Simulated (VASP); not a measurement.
# Ga16As16H (a cell with a defect) in VASP: single point with PBE0

Aim: the single point of Ga16As16H (a cell with a defect) with PBE0.

Program: VASP 6.6.1. These are calculated values, not measurements. Logs are shortened: lines on timing, memory, paths and dates and some standing lists are left out, and cuts for length are marked.

## (1) The cell of the first run

The cell holds a defect, 33 atoms: a = 9.812 Å, b = 9.812 Å, c = 9.812 Å, α = 109.47°, β = 109.47°, γ = 109.47°.

## (2) Single point, PBE0

The input, POSCAR:

```
Ga16As16H
1.0
   -5.6649742000      5.6649742000     -5.6649742000
    5.6649742000      5.6649742000      5.6649742000
    5.6649742000     -5.6649742000     -5.6649742000
Ga As H
16 16 1
Direct
   -0.0100427200     -0.0188101400     -0.0105849600
   -0.0010744000      0.2469054100      0.7465474800
    0.0036442000      0.4878390200      0.4962690400
   -0.0050622800      0.7451044700      0.2447003700
    0.2469757300     -0.0031170900      0.7483267100
    0.2530095900      0.2479252400      0.4962651300
    0.2310509000      0.4823554600      0.2305044800
    0.2452479900      0.7451053100     -0.0056002600
    0.4969740000      0.0142774500      0.4964348200
    0.4968130800      0.2479288000      0.2524831600
    0.4968129500      0.4878245600      0.0030925200
    0.4968126600      0.7476244800      0.7623741000
    0.7488592600     -0.0031164900      0.2464269800
    0.7470831600      0.2468927400     -0.0016169400
    0.7412229700      0.4919847800      0.7406734900
    0.7629506200      0.7476542600      0.4962667900
   -0.0015153500     -0.0017092400      0.7477152900
    0.0020626500      0.2378127000      0.4964769300
   -0.0046948200      0.4969150400      0.2462772100
   -0.0077228000      0.7331673500     -0.0082684800
    0.2466142500     -0.0079094900      0.4964361700
    0.2375885200      0.2339846600      0.2370470200
    0.2468327200      0.4969186500     -0.0052340300
    0.2453699400      0.7468588700      0.7462997400
    0.4969783200     -0.0079064400      0.2460784100
    0.4970221900      0.2378124400      0.0015361300
    0.4970330700      0.4927701900      0.7555716100
    0.4970951300      0.6798126800      0.4965393700
    0.7482465600     -0.0017254200     -0.0020709300
    0.7473677900      0.2423639600      0.7468260800
    0.7561257400      0.4927939400      0.4964887400
    0.7468336100      0.7468554200      0.2448091500
    0.4966324000      0.5239108800      0.4960964300
```

The input, INCAR.step1:

```
SYSTEM = Ga16As16H
PREC = Accurate
ENCUT = 400
EDIFF = 1E-5
ISMEAR = -1
SIGMA = 0.01
LREAL = Auto
LASPH = .TRUE.
NELM = 120
ALGO = Normal
ISIF = 2
LWAVE = .TRUE.
LCHARG = .FALSE.
GGA = PE
NELECT = 288.0
NBANDS = 166
GGA_COMPAT = .FALSE.
```

The input, INCAR.step2:

```
SYSTEM = Ga16As16H
PREC = Accurate
ENCUT = 400
EDIFF = 1E-6
ISMEAR = -1
SIGMA = 0.01
LREAL = Auto
LASPH = .TRUE.
NELM = 120
ALGO = Normal
ISIF = 2
LWAVE = .FALSE.
LCHARG = .FALSE.
GGA = PE
LHFCALC = .TRUE.
AEXX = 0.25
PRECFOCK = Fast
ISTART = 1
NELECT = 288.0
NBANDS = 166
GGA_COMPAT = .FALSE.
```

The input, KPOINTS:

```
Automatic mesh
0
G
  1 1 1
  0 0 0
```

Potentials or basis: VASP PAW PBE potentials, release 64 (Ga_d, As, H).

Command:

```
$ cat potpaw_PBE.64/Ga_d/POTCAR potpaw_PBE.64/As/POTCAR potpaw_PBE.64/H/POTCAR > POTCAR
$ cp INCAR.step1 INCAR
$ mpirun -np 1 vasp_gam > vasp.out
$ cp INCAR.step2 INCAR
$ mpirun -np 1 vasp_gam > vasp.out
```

OUTCAR:

```text
SYSTEM = Ga16As16H
   PREC = Accurate
   ENCUT = 400
   EDIFF = 1E-6
   ISMEAR = -1
   LREAL = Auto
   LASPH = .TRUE.
   NELM = 120
   ISIF = 2
   GGA = PE
   LHFCALC = .TRUE.
   AEXX = 0.25
   PRECFOCK = Fast
   ISTART = 1
   NELECT = 288.0

 ion  position               nearest neighbor table
   1  0.990  0.981  0.989-  22 2.45  20 2.45  17 2.46  29 2.46
   2  0.999  0.247  0.747-  18 2.44  23 2.44  17 2.44  30 2.45
   3  0.004  0.488  0.496-  31 2.45  18 2.45  19 2.46  24 2.46
   4  0.995  0.745  0.245-  20 2.44  32 2.44  19 2.44  21 2.45
   5  0.247  0.997  0.748-  26 2.44  17 2.44  24 2.44  21 2.46
   6  0.253  0.248  0.496-  18 2.43  27 2.45  22 2.45  21 2.49
   7  0.231  0.482  0.231-  23 2.42  19 2.42  28 2.47  22 2.48
   8  0.245  0.745  0.994-  20 2.44  24 2.44  23 2.44  25 2.45
   9  0.497  0.014  0.496-  25 2.39  21 2.39  30 2.39
  10  0.497  0.248  0.252-  26 2.43  31 2.45  22 2.45  25 2.49
  11  0.497  0.488  0.003-  27 2.45  26 2.45  23 2.46  32 2.46
  12  0.497  0.748  0.762-  24 2.42  29 2.42  28 2.47  27 2.48
  13  0.749  0.997  0.246-  18 2.44  29 2.44  32 2.44  25 2.46
  14  0.747  0.247  0.998-  26 2.44  19 2.44  29 2.44  30 2.45
  15  0.741  0.492  0.741-  20 2.43  27 2.45  31 2.45  30 2.49
[... 15 lines left out ...]
  31  0.756  0.493  0.496-   3 2.45  10 2.45  15 2.45  16 2.48
  32  0.747  0.747  0.245-  16 2.42   4 2.44  13 2.44  11 2.46
  33  0.497  0.524  0.496-  28 1.53

  LATTYP: Found a body centered cubic cell.
 ALAT       =    11.3299484000

  Lattice vectors:

 A1 = (  -5.6649742000,   5.6649742000,  -5.6649742000)
 A2 = (   5.6649742000,   5.6649742000,   5.6649742000)
 A3 = (   5.6649742000,  -5.6649742000,  -5.6649742000)

Analysis of symmetry for initial positions (statically):
=====================================================================
 Subroutine PRICEL returns:
 Original cell was already a primitive cell.

 Routine SETGRP: Setting up the symmetry group for a
 body centered cubic supercell.

 Subroutine GETGRP returns: Found  1 space group operations
 (whereof  1 operations were pure point group operations)
 out of a pool of 48 trial point group operations.

The static configuration has the point symmetry C_1 .

Analysis of symmetry for dynamics (positions and initial velocities):
=====================================================================
 Subroutine PRICEL returns:
 Original cell was already a primitive cell.

 Routine SETGRP: Setting up the symmetry group for a
 body centered cubic supercell.

 Subroutine GETGRP returns: Found  1 space group operations
 (whereof  1 operations were pure point group operations)
 out of a pool of 48 trial point group operations.

The dynamic configuration has the point symmetry C_1 .

 Subroutine INISYM returns: Found  1 space group operations
 (whereof  1 operations are pure point group operations),
 and found     1 'primitive' translations

----------------------------------------------------------------------------------------

                                     Primitive cell

  volume of cell :     727.1999

  direct lattice vectors                    reciprocal lattice vectors
    -5.664974200  5.664974200 -5.664974200     0.000000000  0.088261655 -0.088261655
     5.664974200  5.664974200  5.664974200     0.088261655  0.088261655  0.000000000
     5.664974200 -5.664974200 -5.664974200     0.088261655  0.000000000 -0.088261655

  length of vectors
     9.812023138  9.812023138  9.812023138     0.124820830  0.124820830  0.124820830

  position of ions in fractional coordinates (direct lattice)
     0.989957280  0.981189860  0.989415040
     0.998925600  0.246905410  0.746547480
     0.003644200  0.487839020  0.496269040
     0.994937720  0.745104470  0.244700370
     0.246975730  0.996882910  0.748326710
     0.253009590  0.247925240  0.496265130
[... 25 lines left out ...]
     0.746833610  0.746855420  0.244809150
     0.496632400  0.523910880  0.496096430

  ion indices of the primitive-cell ions
   primitive index   ion index
                 1           1
                 2           2
                 3           3
                 4           4
                 5           5
                 6           6
[... 25 lines left out ...]
                32          32
                33          33

----------------------------------------------------------------------------------------

 KPOINTS: Automatic mesh

Automatic generation of k-mesh.
 Grid dimensions read from file:
 generate k-points for:    1    1    1

 Generating k-lattice:

  Cartesian coordinates                     Fractional coordinates (reciprocal lattice)
     0.000000000  0.088261655 -0.088261655     1.000000000  0.000000000  0.000000000
     0.088261655  0.088261655  0.000000000     0.000000000  1.000000000  0.000000000
     0.088261655  0.000000000 -0.088261655     0.000000000  0.000000000  1.000000000

  Length of vectors
     0.124820830  0.124820830  0.124820830

  Shift w.r.t. Gamma in fractional coordinates (k-lattice)
     0.000000000  0.000000000  0.000000000

 Subroutine IBZKPT returns following result:
 ===========================================

 Found      1 irreducible k-points:

 Following reciprocal coordinates:
            Coordinates               Weight
  0.000000  0.000000  0.000000      1.000000
   k-points           NKPTS =      1   k-points in BZ     NKDIM =      1   number of bands    NBANDS=    166
   number of dos      NEDOS =    301   number of ions     NIONS =     33
   total plane-waves  NPLWV = 262144
   dimension x,y,z NGX =    64 NGY =   64 NGZ =   64
   dimension x,y,z NGXF=   128 NGYF=  128 NGZF=  128
   ions per type =              16  16   1
   NGX,Y,Z   is equivalent  to a cutoff of  10.84, 10.84, 10.84 a.u.
   NGXF,Y,Z  is equivalent  to a cutoff of  21.69, 21.69, 21.69 a.u.
 SYSTEM =  Ga16As16H
   PREC   = accura    normal or accurate (medium, high low for compatibility)
   ISTART =      1    job   : 0-new  1-cont  2-samecut
   ICHARG =      0    charge: 1-file 2-atom 10-const
   ISPIN  =      1    spin polarized calculation?
   LNONCOLLINEAR =      F non collinear calculations
   LSORBIT =      F    spin-orbit coupling
   LASPH  =      T    aspherical Exc in radial PAW
   ENCUT  =  400.0 eV  29.40 Ry    5.42 a.u.  16.00 16.00 16.00*2*pi/ulx,y,z
   NELM   =    120;   NELMIN=  2; NELMDL=  0     # of ELM steps
   EDIFF  = 0.1E-05   stopping-criterion for ELM
   LREAL  =      T    real-space projection
   EDIFFG = 0.1E-04   stopping-criterion for IOM
   NSW    =      0    number of steps for IOM
   IBRION =     -1    ionic relax: 0-MD 1-quasi-New 2-CG
   NFREE  =      0    steps in history (QN), initial steepest desc. (CG)
   ISIF   =      2    stress and relaxation
   ISYM   =      3    0-nonsym 1-usesym 2-fastsym
   POTIM  = 0.5000    time-step for ionic-motion
   TEBEG  =    0.0;   TEEND  =   0.0 temperature during run
   PSTRESS=    0.0 pullay stress
   NELECT =     288.0000    total number of electrons
   NUPDOWN=      -1.0000    fix difference up-down
   EMIN   =  10.00;   EMAX   =-10.00  energy-range for DOS
   EFERMI =   0.00;   METHOD = LEGACY
   ISMEAR =    -1;   SIGMA  =   0.01  broadening in eV -4-tet -1-fermi 0-gaus
   EFERMI_NEDOS =   21; number of points for ismear=-14 and -15
   IALGO  =     38    algorithm
   IMIX   =      1    mixing-type and parameters
     AMIX     =   0.40;   BMIX     =  1.00
     AMIX_MAG =   1.60;   BMIX_MAG =  1.00
  volume/ion in A,a.u.               =      22.04       148.71
  Fermi-wavevector in a.u.,A,eV,Ry     =   1.202230  2.271886 19.665290  1.445358
  Thomas-Fermi vector in A             =   2.338018
   LORBIT       =      0    0 simple, 1 ext, 2 COOP (PROOUT), +10 PAW based schemes
   GGA     = PE    functional components
   LHFCALC =     T    Hartree Fock is set to
   PRECFOCK=fast      Normal, Fast or Accurate (Low or Medium for compatibility)
   ENCUT4O =  -1.0   cutoff for four orbital integrals eV
   NKREDX  =     1    reduce k-point grid by
   NKREDY  =     1    reduce k-point grid by
   NKREDZ  =     1    reduce k-point grid by
   AEXX    =    0.2500 exact exchange contribution
   HFSCREEN=    0.0000 screening length (either q_TF or 0.3 A-1)
   HFSCREENC=   0.0000 screening length for correlation (either q_TF or 0.3 A-1)
   ENCUTFOCK=  -1.0 apply spherical cutoff to Coloumb kernel
   IVDW    =     0    specifies the selected vdW correction
   LEPSILON=     F    determine dielectric tensor
   LRPA    =     F    only Hartree local field effects (RPA)
 non-spin polarized calculation
  energy-cutoff  :      400.00
  volume of cell :      727.20
 maximum number of plane-waves:      6558
 NGX is ok and might be reduce to    64
  NGX = 32; NGY = 32; NGZ = 32

 number of electron     287.9999999 magnetization

 Free energy of the ion-electron system (eV)
  ---------------------------------------------------
  ext. energy  EPLUGINS =         0.00000000
  ---------------------------------------------------
  free energy    TOTEN  =      -177.44441570 eV

  energy without entropy =     -177.44441570  energy(sigma->0) =     -177.44441570

 E-fermi :   3.2439     XC(G=0):  -7.5425

 val. band max:        2.9613269376   @ k =   0.0000   0.0000   0.0000
 cond. band min:       5.2942505888   @ k =   0.0000   0.0000   0.0000
 fundamental gap:      2.3329236512
 Fermi energy:         3.2439412500

 k-point     1 :       0.0000    0.0000    0.0000
  band No.  band energies     occupation
      1     -14.7520      2.00000
      2     -14.7104      2.00000
      3     -14.7104      2.00000
      4     -14.6063      2.00000
      5     -14.6063      2.00000
      6     -14.3866      2.00000
[... 148 lines left out ...]
    155       7.3492      0.00000
    156       7.3855      0.00000
 [bands above 156 left out]

------------------------ aborting loop because EDIFF is reached ----------------------------------------

  FORCE on cell =-STRESS in cart. coord.  units (eV):
  Direction    XX          YY          ZZ          XY          YZ          ZX
  --------------------------------------------------------------------------------------
  -------------------------------------------------------------------------------------
  Total       -4.3442162     -4.3407273     -4.3436245     -1.2997090     -1.3089655     -1.3033651
  in kB       -9.5712402     -9.5635533     -9.5699364     -2.8635377     -2.8839318     -2.8715928
  external PRESSURE =      -9.5682433 kB  Pullay stress =       0.0000000 kB

 VOLUME and BASIS-vectors are now :
 -----------------------------------------------------------------------------
  energy-cutoff  :      400.00
  volume of cell :      727.20
      direct lattice vectors                 reciprocal lattice vectors
    -5.664974200  5.664974200 -5.664974200     0.000000000  0.088261655 -0.088261655
     5.664974200  5.664974200  5.664974200     0.088261655  0.088261655  0.000000000
     5.664974200 -5.664974200 -5.664974200     0.088261655  0.000000000 -0.088261655

 POSITION                                       TOTAL-FORCE (eV/Angst)
 -----------------------------------------------------------------------------------
      5.55534      5.56149     -5.65468         0.013056      0.011942     -0.018743
     -0.03100      2.82843     -8.48935        -0.028338      0.000513     -0.023926
      5.55430     -0.02711     -0.06840         0.010389     -0.010040      0.007620
     -0.02908      8.47107     -2.80152        -0.030198     -0.022099      0.004395
      8.48746      2.80718      0.00895         0.004515     -0.022574     -0.023924
      2.78253      0.02645     -2.84013         0.006485     -0.012938      0.006643
[... 25 lines left out ...]
      1.38696      7.07487     -1.38671        -0.011521     -0.007431     -0.016561
      2.96491      2.97098     -2.65584         0.158508      0.157579      0.147283
 -----------------------------------------------------------------------------------
    total drift:                               -0.045497     -0.025976     -0.003405

  FREE ENERGIE OF THE ION-ELECTRON SYSTEM (eV)
  ---------------------------------------------------
  free  energy   TOTEN  =      -177.4444156992 eV

  energy  without entropy=     -177.4444156992  energy(sigma->0) =     -177.44441570
```

Run time: 16 min. Hardware: 1 thread of AMD EPYC 7R43 (Zen 3), shared host; peak memory 0.67 GiB.

What came out:

- Free energy: -177.4444 eV
- Largest force: 0.293 eV/Å

Forces on the atoms (eV/Å):
```
Ga   0.013  0.012 -0.019
Ga  -0.028  0.001 -0.024
Ga   0.010 -0.010  0.008
Ga  -0.030 -0.022  0.004
Ga   0.005 -0.023 -0.024
Ga   0.006 -0.013  0.007
Ga  -0.030 -0.031 -0.015
Ga  -0.022 -0.030  0.004
Ga   0.168  0.168  0.171
Ga  -0.012  0.006  0.007
Ga  -0.009  0.010  0.008
Ga  -0.007 -0.023 -0.031
Ga  -0.022  0.004 -0.023
Ga   0.001 -0.029 -0.024
Ga   0.013  0.012 -0.015
Ga  -0.022 -0.009 -0.031
As  -0.016 -0.007 -0.009
As   0.054  0.026  0.056
As  -0.013 -0.010 -0.004
As   0.045  0.045  0.026
As  -0.051 -0.006 -0.050
As   0.009  0.008 -0.004
As  -0.010 -0.012 -0.011
As  -0.008 -0.014 -0.012
As  -0.009 -0.049 -0.050
As   0.025  0.053  0.054
As   0.000  0.015  0.015
As  -0.156 -0.151 -0.147
As  -0.010 -0.013 -0.008
As  -0.053 -0.054 -0.002
As   0.011 -0.004  0.013
As  -0.012 -0.007 -0.017
H    0.159  0.158  0.147
```

Caveat: the k points lie up to 0.78 Å⁻¹ apart; the cell carries a net charge on a neutralising background, which shifts energy and pressure; the cell is charged against a uniform background, so pressure and absolute levels hang on convention; the PAW data sets were made with another functional, which shifts forces and pressure a little.
